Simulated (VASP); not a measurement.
# K (P6_3/mmc) in VASP: single point with PBEsol

Aim: the single point of K with PBEsol.

Everything below comes from runs of VASP 6.6.1. Logs are shortened: lines on timing, memory, paths and dates and some standing lists are left out, and cuts for length are marked.

### Step 1. The cell of the first run

The structure is hexagonal, space group P6_3/mmc (No. 194). The conventional cell has a = 4.091 Å, b = 4.091 Å, c = 6.743 Å, α = 90.00°, β = 90.00°, γ = 120.00°. K (site symmetry -6m2) has 12 K at 4.09 to 4.12 Å within 5.4 Å.

This isn't the form of K at room conditions, which is bcc.

### Step 2. Single point, PBEsol

Contents of INCAR:

```
PREC = Accurate
ENCUT = 500
EDIFF = 1E-6
ISMEAR = -1
SIGMA = 0.08
LREAL = F
LASPH = T
NELM = 120
ALGO = Normal
ISIF = 2
LWAVE = F
LCHARG = F
GGA = PS
NBANDS = 16
GGA_COMPAT = F
```

Contents of KPOINTS:

```
regular mesh
0
Gamma
  11 11 6
```

Contents of POSCAR:

```
K
1.0
    4.0908032799      0.0000000000      0.0000000000
   -2.0454016399      3.5427395623      0.0000000000
    0.0000000000      0.0000000000      6.7434662428
K
2
Direct
    0.3333333333      0.6666666667      0.2500000000
    0.6666666667      0.3333333333      0.7500000000
```

Potentials or basis: VASP PAW PBE potentials, release 64 (K_sv).

On the command line:

```
$ cat potpaw_PBE.64/K_sv/POTCAR > POTCAR
$ mpirun -np 1 vasp_std > vasp.out
```

OUTCAR:

```text
PREC = Accurate
   ENCUT = 500
   EDIFF = 1E-6
   ISMEAR = -1
   LREAL = F
   LASPH = T
   NELM = 120
   ISIF = 2
   GGA = PS

 ion  position               nearest neighbor table
   1  0.333  0.667  0.250-
   2  0.667  0.333  0.750-

  LATTYP: Found a hexagonal cell.
 ALAT       =     4.0908032799
 C/A-ratio  =     1.6484454963

  Lattice vectors:

 A1 = (   4.0908032799,   0.0000000000,   0.0000000000)
 A2 = (  -2.0454016399,   3.5427395623,   0.0000000000)
 A3 = (   0.0000000000,   0.0000000000,   6.7434662428)

Analysis of symmetry for initial positions (statically):
=====================================================================
 Subroutine PRICEL returns:
 Original cell was already a primitive cell.

 Routine SETGRP: Setting up the symmetry group for a
 hexagonal supercell.

 Subroutine GETGRP returns: Found 24 space group operations
 (whereof 12 operations were pure point group operations)
 out of a pool of 24 trial point group operations.

The static configuration has the point symmetry D_3d.
 The point group associated with its full space group is D_6h.

Analysis of symmetry for dynamics (positions and initial velocities):
=====================================================================
 Subroutine PRICEL returns:
 Original cell was already a primitive cell.

 Routine SETGRP: Setting up the symmetry group for a
 hexagonal supercell.

 Subroutine GETGRP returns: Found 24 space group operations
 (whereof 12 operations were pure point group operations)
 out of a pool of 24 trial point group operations.

The dynamic configuration has the point symmetry D_3d.
 The point group associated with its full space group is D_6h.

 Subroutine INISYM returns: Found 24 space group operations
 (whereof 12 operations are pure point group operations),
 and found     1 'primitive' translations

----------------------------------------------------------------------------------------

                                     Primitive cell

  volume of cell :      97.7307

  direct lattice vectors                    reciprocal lattice vectors
     4.090803280  0.000000000  0.000000000     0.244450767  0.141133716  0.000000000
    -2.045401640  3.542739562  0.000000000     0.000000000  0.282267432  0.000000000
     0.000000000  0.000000000  6.743466243     0.000000000  0.000000000  0.148291689

  length of vectors
     4.090803280  4.090803280  6.743466243     0.282267432  0.282267432  0.148291689

  position of ions in fractional coordinates (direct lattice)
     0.333333333  0.666666667  0.250000000
     0.666666667  0.333333333  0.750000000

  ion indices of the primitive-cell ions
   primitive index   ion index
                 1           1
                 2           2

----------------------------------------------------------------------------------------

 KPOINTS: regular mesh

Automatic generation of k-mesh.
 Grid dimensions read from file:
 generate k-points for:   11   11    6

 Generating k-lattice:

  Cartesian coordinates                     Fractional coordinates (reciprocal lattice)
     0.022222797  0.012830338  0.000000000     0.090909091  0.000000000  0.000000000
     0.000000000  0.025660676  0.000000000     0.000000000  0.090909091  0.000000000
     0.000000000  0.000000000  0.024715282     0.000000000  0.000000000  0.166666667

  Length of vectors
     0.025660676  0.025660676  0.024715282

  Shift w.r.t. Gamma in fractional coordinates (k-lattice)
     0.000000000  0.000000000  0.000000000

 Subroutine IBZKPT returns following result:
 ===========================================

 Found     64 irreducible k-points:

 Following reciprocal coordinates:
            Coordinates               Weight
  0.000000  0.000000  0.000000      1.000000
  0.090909  0.000000  0.000000      6.000000
  0.181818  0.000000  0.000000      6.000000
  0.272727  0.000000  0.000000      6.000000
  0.363636  0.000000  0.000000      6.000000
  0.454545 -0.000000  0.000000      6.000000
[... 16 lines left out ...]
  0.090909  0.090909  0.166667     12.000000
  0.181818  0.090909  0.166667     24.000000
 [... further k-points ...]
   k-points           NKPTS =     64   k-points in BZ     NKDIM =     64   number of bands    NBANDS=     16
   number of dos      NEDOS =    301   number of ions     NIONS =      2
   total plane-waves  NPLWV =  45000
   dimension x,y,z NGX =    30 NGY =   30 NGZ =   50
   dimension x,y,z NGXF=    60 NGYF=   60 NGZF=  100
   ions per type =               2
   NGX,Y,Z   is equivalent  to a cutoff of  12.19, 12.19, 12.33 a.u.
   NGXF,Y,Z  is equivalent  to a cutoff of  24.38, 24.38, 24.65 a.u.
 SYSTEM =  unknown system
   PREC   = accura    normal or accurate (medium, high low for compatibility)
   ISTART =      0    job   : 0-new  1-cont  2-samecut
   ICHARG =      2    charge: 1-file 2-atom 10-const
   ISPIN  =      1    spin polarized calculation?
   LNONCOLLINEAR =      F non collinear calculations
   LSORBIT =      F    spin-orbit coupling
   LASPH  =      T    aspherical Exc in radial PAW
   ENCUT  =  500.0 eV  36.75 Ry    6.06 a.u.   7.46  7.46 12.29*2*pi/ulx,y,z
   NELM   =    120;   NELMIN=  2; NELMDL= -5     # of ELM steps
   EDIFF  = 0.1E-05   stopping-criterion for ELM
   LREAL  =      F    real-space projection
   EDIFFG = 0.1E-04   stopping-criterion for IOM
   NSW    =      0    number of steps for IOM
   IBRION =     -1    ionic relax: 0-MD 1-quasi-New 2-CG
   NFREE  =      0    steps in history (QN), initial steepest desc. (CG)
   ISIF   =      2    stress and relaxation
   ISYM   =      2    0-nonsym 1-usesym 2-fastsym
   POTIM  = 0.5000    time-step for ionic-motion
   TEBEG  =    0.0;   TEEND  =   0.0 temperature during run
   PSTRESS=    0.0 pullay stress
   NELECT =      18.0000    total number of electrons
   NUPDOWN=      -1.0000    fix difference up-down
   EMIN   =  10.00;   EMAX   =-10.00  energy-range for DOS
   EFERMI =   0.00;   METHOD = LEGACY
   ISMEAR =    -1;   SIGMA  =   0.08  broadening in eV -4-tet -1-fermi 0-gaus
   EFERMI_NEDOS =   21; number of points for ismear=-14 and -15
   IALGO  =     38    algorithm
   IMIX   =      4    mixing-type and parameters
     AMIX     =   0.40;   BMIX     =  1.00
     AMIX_MAG =   1.60;   BMIX_MAG =  1.00
  volume/ion in A,a.u.               =      48.87       329.76
  Fermi-wavevector in a.u.,A,eV,Ry     =   0.931441  1.760168 11.804173  0.867582
  Thomas-Fermi vector in A             =   2.057935
   LORBIT       =      0    0 simple, 1 ext, 2 COOP (PROOUT), +10 PAW based schemes
   GGA     = PS    functional components
   LHFCALC =     F    Hartree Fock is set to
   AEXX    =    0.0000 exact exchange contribution
   IVDW    =     0    specifies the selected vdW correction
   LEPSILON=     F    determine dielectric tensor
   LRPA    =     F    only Hartree local field effects (RPA)
 non-spin polarized calculation
  energy-cutoff  :      500.00
  volume of cell :       97.73
 maximum number of plane-waves:      2539
 NGX is ok and might be reduce to    30

 number of electron      17.9999998 magnetization

 Free energy of the ion-electron system (eV)
  ---------------------------------------------------
  ext. energy  EPLUGINS =         0.00000000
  ---------------------------------------------------
  free energy    TOTEN  =        -1.99179280 eV

  energy without entropy =       -1.96045715  energy(sigma->0) =       -1.97612498

 E-fermi :   0.9622     XC(G=0):  -6.8310

 val. band max:        0.9510492057   @ k =   0.2727   0.2727   0.0000
 cond. band min:       0.9826542361   @ k =   0.2727   0.0909   0.3333
 fundamental gap:      0.0316050304
 Fermi energy:         0.9622156286

 k-point     1 :       0.0000    0.0000    0.0000
  band No.  band energies     occupation
      1     -30.9229      2.00000
      2     -30.8988      2.00000
      3     -14.6271      2.00000
      4     -14.3940      2.00000
      5     -14.3940      2.00000
      6     -14.3633      2.00000
[... 8 lines left out ...]
     15       5.8361      0.00000
     16       5.8361      0.00000

 k-point     2 :       0.0909    0.0000    0.0000
  band No.  band energies     occupation
      1     -30.9211      2.00000
      2     -30.8979      2.00000
      3     -14.6197      2.00000
      4     -14.4108      2.00000
      5     -14.3991      2.00000
      6     -14.3793      2.00000
[... 8 lines left out ...]
     15       5.6367      0.00000
     16       5.9548      0.00000

 k-point     3 :       0.1818    0.0000    0.0000
  band No.  band energies     occupation
      1     -30.9162      2.00000
      2     -30.8955      2.00000
      3     -14.5989      2.00000
      4     -14.4563      2.00000
      5     -14.4250      2.00000
      6     -14.4125      2.00000
[... 8 lines left out ...]
     15       5.7182      0.00000
     16       5.9035      0.00000

 k-point     4 :       0.2727    0.0000    0.0000
  band No.  band energies     occupation
      1     -30.9094      2.00000
      2     -30.8926      2.00000
      3     -14.5686      2.00000
      4     -14.5166      2.00000
      5     -14.4822      2.00000
      6     -14.4293      2.00000
[... 8 lines left out ...]
     15       5.6017      0.00000
     16       6.1840      0.00000
[... 324 lines left out ...]
 k-point    22 :       0.4545   -0.0000    0.1667
  band No.  band energies     occupation
      1     -30.8976      2.00000
      2     -30.8903      2.00000
      3     -14.6132      2.00000
      4     -14.5736      2.00000
      5     -14.4916      2.00000
      6     -14.4494      2.00000
[... 8 lines left out ...]
     15       5.3056      0.00000
     16       6.9001      0.00000

 k-point    23 :       0.0909    0.0909    0.1667
  band No.  band energies     occupation
      1     -30.9163      2.00000
      2     -30.8977      2.00000
      3     -14.5924      2.00000
      4     -14.4344      2.00000
      5     -14.4270      2.00000
      6     -14.4031      2.00000
[... 8 lines left out ...]
     15       5.5501      0.00000
     16       5.9033      0.00000

 k-point    24 :       0.1818    0.0909    0.1667
  band No.  band energies     occupation
      1     -30.9107      2.00000
      2     -30.8948      2.00000
      3     -14.5740      2.00000
      4     -14.4824      2.00000
      5     -14.4710      2.00000
      6     -14.4209      2.00000
[... 8 lines left out ...]
     15       5.5108      0.00000
     16       6.0252      0.00000

 [... further k-points ...]

------------------------ aborting loop because EDIFF is reached ----------------------------------------

  FORCE on cell =-STRESS in cart. coord.  units (eV):
  Direction    XX          YY          ZZ          XY          YZ          ZX
  --------------------------------------------------------------------------------------
  -------------------------------------------------------------------------------------
  Total        1.6935269      1.6935269      1.6938972      0.0000000      0.0000000      0.0000000
  in kB       27.7633375     27.7633375     27.7694088      0.0000000      0.0000000      0.0000000
  external PRESSURE =      27.7653613 kB  Pullay stress =       0.0000000 kB

 VOLUME and BASIS-vectors are now :
 -----------------------------------------------------------------------------
  energy-cutoff  :      500.00
  volume of cell :       97.73
      direct lattice vectors                 reciprocal lattice vectors
     4.090803280  0.000000000  0.000000000     0.244450767  0.141133716  0.000000000
    -2.045401640  3.542739562  0.000000000     0.000000000  0.282267432  0.000000000
     0.000000000  0.000000000  6.743466243     0.000000000  0.000000000  0.148291689

 POSITION                                       TOTAL-FORCE (eV/Angst)
 -----------------------------------------------------------------------------------
     -0.00000      2.36183      1.68587        -0.000000      0.000000      0.000000
      2.04540      1.18091      5.05760         0.000000     -0.000000      0.000000
 -----------------------------------------------------------------------------------
    total drift:                               -0.000000      0.000000     -0.000000

  FREE ENERGIE OF THE ION-ELECTRON SYSTEM (eV)
  ---------------------------------------------------
  free  energy   TOTEN  =        -1.9917928023 eV

  energy  without entropy=       -1.9604571533  energy(sigma->0) =       -1.97612498
```

Run time: 57 s. Hardware: 1 thread of Intel Xeon (Emerald Rapids), shared host; peak memory 0.24 GiB.

What came out:

```
Free energy            : -1.9918 eV
Pressure               : 2.8 GPa
Band gap on the k mesh : zero (bands 9 and 10 overlap by 2.91 eV)
```

Levels at points of the mesh, in eV from the Fermi level:
```tsv
k point	band 7	band 8	band 9	band 10	band 11	band 12
(0.00, 0.00, 0.00)	-15.32	-15.32	-2.82	0.19	0.75	4.36
(0.00, 0.00, 0.50)	-15.34	-15.34	-1.84	-1.84	2.89	2.89
```

Caveat: the PAW data sets were made with another functional, which shifts forces and pressure a little.

The gap in the log of VASP goes by the Fermi energy; the results here count the filled bands.